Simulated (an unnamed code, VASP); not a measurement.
# Two plane-wave programs on AlN

Contents of INCAR:

```
  PREC = Accurate
  ENCUT = 520
  EDIFF = 1E-6
  ISMEAR = 1
  SIGMA = 0.2
  LREAL = F
  LASPH = T
  NELM = 60
  ALGO = Normal
  ISIF = 2
  LWAVE = F
  LCHARG = T
  GGA = PS
  LELF = T
  LVHAR = T
  NBANDS = 11
```

The input KPOINTS:

```
Automatic mesh
0
Gamma
  8 8 8
```

POSCAR

```
AlN
1.0
    0.0000000000      2.0188684454      2.0188684454
    2.0188684454      0.0000000000      2.0188684454
    2.0188684454      2.0188684454      0.0000000000
Al N
1 1
Direct
    0.0000000000      0.0000000000      0.0000000000
    0.5000000000      0.5000000000      0.5000000000
```

Input for the unnamed code:

```yaml
crystal:
  lattice:
    - [0.0, 2.0188684454, 2.0188684454]
    - [2.0188684454, 0.0, 2.0188684454]
    - [2.0188684454, 2.0188684454, 0.0]
  atoms:
    - { symbol: Al, position: [0.0, 0.0, 0.0] }
    - { symbol: "N", position: [0.5, 0.5, 0.5] }
kpoints:
  mp_grid: { grid: [8, 8, 8] }
hamiltonian:
  xc: pbesol
scf:
  occupations: { method: methfessel_paxton, width: 0.2 }
  n_extra_bands: 4
output:
  forces: true
  stress: true
  eigenvalues: true
```

Alike in both runs: task single point; functional PBEsol; k mesh 8 × 8 × 8; occupations methfessel-paxton of order 1, width 0.2 eV; no spin polarisation.

```csv
,VASP,unnamed code
version,VASP 6.6.1,unnamed code
potentials or method,"VASP PAW PBE potentials, release 64 (Al, N)",plane waves
plane-wave cutoff (eV),520,420
valence electrons in the cell,8,8
```

```csv
,VASP,unnamed code,unnamed code less VASP
gap on the k mesh at the Fermi level (eV),4.59,4.60,+0.005
pressure (GPa),1.4,1.5,+0.10
```

VASP's potentials were made for PBE, not for PBEsol.

Cost of the runs:

- unnamed code: 0.4 s of wall time on 4 threads (processor not recorded), started by `dft run input.yaml --threads 4 --pin off --max-ram 3686MiB --backend cpu --events-out ev --progress --plain --runs-dir out`.

Each run was timed once on a shared host, so it is rough. A run may also have computed things that aren't shown. The unnamed code was a development build. These times show the scale of the cost.
